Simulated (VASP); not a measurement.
# Li (R-3m) in VASP: further runs

Runs on Li. Level: PBE. Tasks: electric field gradients.

Program: VASP 6.6.1. These are calculated values, not measurements. Logs are shortened: lines on timing, memory, paths and dates and some standing lists are left out, and cuts for length are marked.

### 1 The cell of the first run

It takes space group R-3m (No. 166, trigonal). Conventional cell: a = 3.038 Å, b = 3.038 Å, c = 22.300 Å, α = 90.00°, β = 90.00°, γ = 120.00°. Within 4.0 Å of Li (site symmetry -3m) lie 12 Li at 3.04 Å. Within 4.0 Å of Li (site symmetry 3m) lie 12 Li at 3.03 to 3.04 Å.

### 2 Electric field gradients, PBE (19.80 Å³/atom)

Contents of INCAR:

```
ALGO     = Normal         # electronic algorithm
EDIFF    = 1E-8           # SCF threshold, eV
ENCUT    = 520            # plane-wave cutoff, eV
GGA      = PE             # functional
ISIF     = 2              # what is computed and relaxed
ISMEAR   = -1             # smearing method
LASPH    = T              # aspherical terms in the spheres
LCHARG   = F              # write CHGCAR
LEFG     = T            
LREAL    = F              # projectors in reciprocal space
LWAVE    = F              # write WAVECAR
NBANDS   = 12             # bands
NELM     = 100            # most SCF steps
PREC     = Accurate       # precision mode
SIGMA    = 0.05           # smearing width, eV
```

Contents of KPOINTS:

```
k-points
0
Gamma
  12 12 12
```

Contents of POSCAR:

```
Li
1.0
    1.5188472484      0.8769068677      7.4333932688
   -1.5188472484      0.8769068677      7.4333932688
    0.0000000000     -1.7538137355      7.4333932688
Li
3
Direct
    0.0000000000      0.0000000000      0.0000000000
    0.2220000000      0.2220000000      0.2220000000
    0.7780000000      0.7780000000      0.7780000000
```

Potentials or basis: VASP PAW PBE potentials, release 64 (Li_sv).

Launch:

```sh
$ cat potpaw_PBE.64/Li_sv/POTCAR > POTCAR
$ mpirun -np 1 vasp_std > vasp.out
```

OUTCAR:

```text
EDIFF = 1E-8
   ENCUT = 520
   GGA = PE
   ISIF = 2
   ISMEAR = -1
   LASPH = T
   LREAL = F
   NELM = 100
   PREC = Accurate

 ion  position               nearest neighbor table
   1  0.000  0.000  0.000-
   2  0.222  0.222  0.222-
   3  0.778  0.778  0.778-

  LATTYP: Found a trigonal (rhomboedric) cell.
 ALAT       =     7.6374863736
 COS(alpha) =     0.9209034946

  Lattice vectors:

 A1 = (   1.5188472484,   0.8769068677,   7.4333932688)
 A2 = (  -1.5188472484,   0.8769068677,   7.4333932688)
 A3 = (   0.0000000000,  -1.7538137355,   7.4333932688)

Analysis of symmetry for initial positions (statically):
=====================================================================
 Subroutine PRICEL returns:
 Original cell was already a primitive cell.

 Routine SETGRP: Setting up the symmetry group for a
 trigonal (rhombohedral) supercell.

 Subroutine GETGRP returns: Found 12 space group operations
 (whereof 12 operations were pure point group operations)
 out of a pool of 12 trial point group operations.

The static configuration has the point symmetry D_3d.

Analysis of symmetry for dynamics (positions and initial velocities):
=====================================================================
 Subroutine PRICEL returns:
 Original cell was already a primitive cell.

 Routine SETGRP: Setting up the symmetry group for a
 trigonal (rhombohedral) supercell.

 Subroutine GETGRP returns: Found 12 space group operations
 (whereof 12 operations were pure point group operations)
 out of a pool of 12 trial point group operations.

The dynamic configuration has the point symmetry D_3d.

 Subroutine INISYM returns: Found 12 space group operations
 (whereof 12 operations are pure point group operations),
 and found     1 'primitive' translations

----------------------------------------------------------------------------------------

                                     Primitive cell

  volume of cell :      59.4027

  direct lattice vectors                    reciprocal lattice vectors
     1.518847248  0.876906868  7.433393269     0.329197028  0.190061993  0.044842688
    -1.518847248  0.876906868  7.433393269    -0.329197028  0.190061993  0.044842688
     0.000000000 -1.753813736  7.433393269     0.000000000 -0.380123985  0.044842688

  length of vectors
     7.637486374  7.637486374  7.637486374     0.382759861  0.382759861  0.382759861

  position of ions in fractional coordinates (direct lattice)
     0.000000000  0.000000000  0.000000000
     0.222000000  0.222000000  0.222000000
     0.778000000  0.778000000  0.778000000

  ion indices of the primitive-cell ions
   primitive index   ion index
                 1           1
                 2           2
                 3           3

----------------------------------------------------------------------------------------

 KPOINTS: k-points

Automatic generation of k-mesh.
 Grid dimensions read from file:
 generate k-points for:   12   12   12

 Generating k-lattice:

  Cartesian coordinates                     Fractional coordinates (reciprocal lattice)
     0.027433086  0.015838499  0.003736891     0.083333333 -0.000000000  0.000000000
    -0.027433086  0.015838499  0.003736891    -0.000000000  0.083333333  0.000000000
     0.000000000 -0.031676999  0.003736891     0.000000000  0.000000000  0.083333333

  Length of vectors
     0.031896655  0.031896655  0.031896655

  Shift w.r.t. Gamma in fractional coordinates (k-lattice)
     0.000000000  0.000000000  0.000000000

 Subroutine IBZKPT returns following result:
 ===========================================

[... 37 lines left out ...]
 SYSTEM =  unknown system
   PREC   = accura    normal or accurate (medium, high low for compatibility)
   ISTART =      0    job   : 0-new  1-cont  2-samecut
   ICHARG =      2    charge: 1-file 2-atom 10-const
   ISPIN  =      1    spin polarized calculation?
   LNONCOLLINEAR =      F non collinear calculations
   LSORBIT =      F    spin-orbit coupling
   LASPH  =      T    aspherical Exc in radial PAW
   ENCUT  =  520.0 eV  38.22 Ry    6.18 a.u.  14.20 14.20 14.20*2*pi/ulx,y,z
   NELM   =    100;   NELMIN=  2; NELMDL= -5     # of ELM steps
   EDIFF  = 0.1E-07   stopping-criterion for ELM
   LREAL  =      F    real-space projection
   EDIFFG = 0.1E-06   stopping-criterion for IOM
   NSW    =      0    number of steps for IOM
   IBRION =     -1    ionic relax: 0-MD 1-quasi-New 2-CG
   NFREE  =      0    steps in history (QN), initial steepest desc. (CG)
   ISIF   =      2    stress and relaxation
   ISYM   =      2    0-nonsym 1-usesym 2-fastsym
   POTIM  = 0.5000    time-step for ionic-motion
   TEBEG  =    0.0;   TEEND  =   0.0 temperature during run
   PSTRESS=    0.0 pullay stress
   NELECT =       9.0000    total number of electrons
   NUPDOWN=      -1.0000    fix difference up-down
   EMIN   =  10.00;   EMAX   =-10.00  energy-range for DOS
   EFERMI =   0.00;   METHOD = LEGACY
   ISMEAR =    -1;   SIGMA  =   0.05  broadening in eV -4-tet -1-fermi 0-gaus
   EFERMI_NEDOS =   21; number of points for ismear=-14 and -15
   IALGO  =     38    algorithm
   IMIX   =      4    mixing-type and parameters
     AMIX     =   0.40;   BMIX     =  1.00
     AMIX_MAG =   1.60;   BMIX_MAG =  1.00
  volume/ion in A,a.u.               =      19.80       133.62
  Fermi-wavevector in a.u.,A,eV,Ry     =   0.872744  1.649248 10.363321  0.761683
  Thomas-Fermi vector in A             =   1.992037
   LORBIT       =      0    0 simple, 1 ext, 2 COOP (PROOUT), +10 PAW based schemes
   GGA     = PE    functional components
   LHFCALC =     F    Hartree Fock is set to
   AEXX    =    0.0000 exact exchange contribution
   IVDW    =     0    specifies the selected vdW correction
   LEPSILON=     F    determine dielectric tensor
   LRPA    =     F    only Hartree local field effects (RPA)
 non-spin polarized calculation
  energy-cutoff  :      520.00
  volume of cell :       59.40
 maximum number of plane-waves:      1624
 NGX is ok and might be reduce to    60

 number of electron       9.0000005 magnetization

 Free energy of the ion-electron system (eV)
  ---------------------------------------------------
  ext. energy  EPLUGINS =         0.00000000
  ---------------------------------------------------
  free energy    TOTEN  =        -5.72637239 eV

  energy without entropy =       -5.71545940  energy(sigma->0) =       -5.72091589

 E-fermi :   0.6683     XC(G=0):  -7.1014

 val. band max:        0.6669178507   @ k =   0.4167   0.4167   0.3333
 cond. band min:       0.6707756323   @ k =   0.5000   0.5000   0.5000
 fundamental gap:      0.0038577817
 Fermi energy:         0.6682855091

 k-point     1 :       0.0000    0.0000    0.0000
  band No.  band energies     occupation
      1     -45.7996      2.00000
      2     -45.7848      2.00000
      3     -45.7794      2.00000
      4      -2.8996      2.00000
      5      -0.9219      2.00000
      6      -0.9218      2.00000
      7       6.4816      0.00000
      8       6.5088      0.00000
      9      13.7041      0.00000
     10      13.7041      0.00000
     11      13.8482      0.00000
     12      13.8482      0.00000
[... 331 lines left out ...]
 k-point    24 :      -0.4167    0.1667    0.0000
  band No.  band energies     occupation
      1     -45.7812      2.00000
      2     -45.7717      2.00000
      3     -45.7695      2.00000
      4       1.0545      0.00088
      5       1.8808      0.00000
      6       2.1706      0.00000
      7       4.4070      0.00000
      8       4.6649      0.00000
      9       5.2677      0.00000
     10       7.1937      0.00000
     11       7.7699      0.00000
     12       9.4700      0.00000

 [... further k-points ...]

------------------------ aborting loop because EDIFF is reached ----------------------------------------

  FORCE on cell =-STRESS in cart. coord.  units (eV):
  Direction    XX          YY          ZZ          XY          YZ          ZX
  --------------------------------------------------------------------------------------
  -------------------------------------------------------------------------------------
  Total        0.1250862      0.1250862      0.0076907      0.0000000     -0.0000000     -0.0000000
  in kB        3.3737596      3.3737596      0.2074283      0.0000000     -0.0000000     -0.0000000
  external PRESSURE =       2.3183158 kB  Pullay stress =       0.0000000 kB

 VOLUME and BASIS-vectors are now :
 -----------------------------------------------------------------------------
  energy-cutoff  :      520.00
  volume of cell :       59.40
      direct lattice vectors                 reciprocal lattice vectors
     1.518847248  0.876906868  7.433393269     0.329197028  0.190061993  0.044842688
    -1.518847248  0.876906868  7.433393269    -0.329197028  0.190061993  0.044842688
     0.000000000 -1.753813736  7.433393269     0.000000000 -0.380123985  0.044842688

 POSITION                                       TOTAL-FORCE (eV/Angst)
 -----------------------------------------------------------------------------------
      0.00000      0.00000      0.00000        -0.000000      0.000000      0.000000
      0.00000     -0.00000      4.95064         0.000000     -0.000000      0.010248
      0.00000     -0.00000     17.34954         0.000000      0.000000     -0.010248
 -----------------------------------------------------------------------------------
    total drift:                               -0.000000     -0.000000      0.000000

  FREE ENERGIE OF THE ION-ELECTRON SYSTEM (eV)
  ---------------------------------------------------
  free  energy   TOTEN  =        -5.7263723890 eV

  energy  without entropy=       -5.7154593980  energy(sigma->0) =       -5.72091589

 Electric field gradients (V/A^2)
---------------------------------------------------------------------
 ion       V_xx      V_yy      V_zz      V_xy      V_xz      V_yz
---------------------------------------------------------------------
   1      -0.033    -0.033     0.067    -0.000    -0.000     0.000
   2      -0.044    -0.044     0.089     0.000    -0.000     0.000
   3      -0.044    -0.044     0.089    -0.000    -0.000     0.000
---------------------------------------------------------------------

 Electric field gradients after diagonalization (V/A^2)
 (convention: |V_zz| > |V_xx| > |V_yy|)
----------------------------------------------------------------------
 ion       V_xx      V_yy      V_zz     asymmetry (V_yy - V_xx)/ V_zz
----------------------------------------------------------------------
   1      -0.033    -0.033     0.067       0.000
   2      -0.044    -0.044     0.089       0.000
   3      -0.044    -0.044     0.089       0.000
----------------------------------------------------------------------

           NMR quadrupolar parameters

 Cq : quadrupolar parameter    Cq=e*Q*V_zz/h
 eta: asymmetry parameters     (V_yy - V_xx)/ V_zz
 Q  : nuclear electric quadrupole moment in mb (millibarn)
----------------------------------------------------------------------
 ion       Cq(MHz)       eta       Q (mb)
----------------------------------------------------------------------
   1       0.000       0.000       1.000
   2       0.000       0.000       1.000
   3       0.000       0.000       1.000
----------------------------------------------------------------------
```

Run time: 21 min. Hardware: 1 thread of Intel Xeon 8259CL, shared host; peak memory 0.5 GiB.

Results:

```
Free energy                             : -5.7264 eV
Largest force                           : 0.010 eV/Å
Band gap on the k mesh                  : zero (an odd number of electrons rules out a gap without spin polarisation)
Largest electric field gradient by atom : Li +0.07, +0.09 (each value once) V/Å²
```

Forces on the atoms (eV/Å):
```
Li   0.000  0.000  0.000
Li   0.000  0.000  0.010
Li   0.000  0.000 -0.010
```

Levels at points of the mesh, in eV from the Fermi level:
```csv
k point,band 1,band 2,band 3,band 4,band 5,band 6,band 7,band 8,band 9,band 10
"(0.00, 0.00, 0.00)",-46.47,-46.45,-46.45,-3.57,-1.59,-1.59,5.81,5.84,13.04,13.04
"(0.50, 0.00, 0.00)",-46.45,-46.44,-46.44,-0.05,0.87,1.08,3.84,3.96,4.58,8.61
"(0.50, 0.50, 0.00)",-46.45,-46.44,-46.44,0.25,0.34,1.22,3.33,4.52,5.62,6.92
"(0.50, 0.50, 0.50)",-46.47,-46.46,-46.45,-3.07,-3.06,0.00,3.03,10.70,10.75,12.72
```

Caveat: the cutoff is under 1.25 times the usual one of these potentials, so pressure, stress and relaxed cells hold a basis-set (Pulay) error; without QUAD_EFG the Cq values of the log hold for a quadrupole moment of 1 mb, not for the nuclei.

(Continued in part 2 of 3.)

The gap in the log of VASP goes by the Fermi energy; the results here count the filled bands.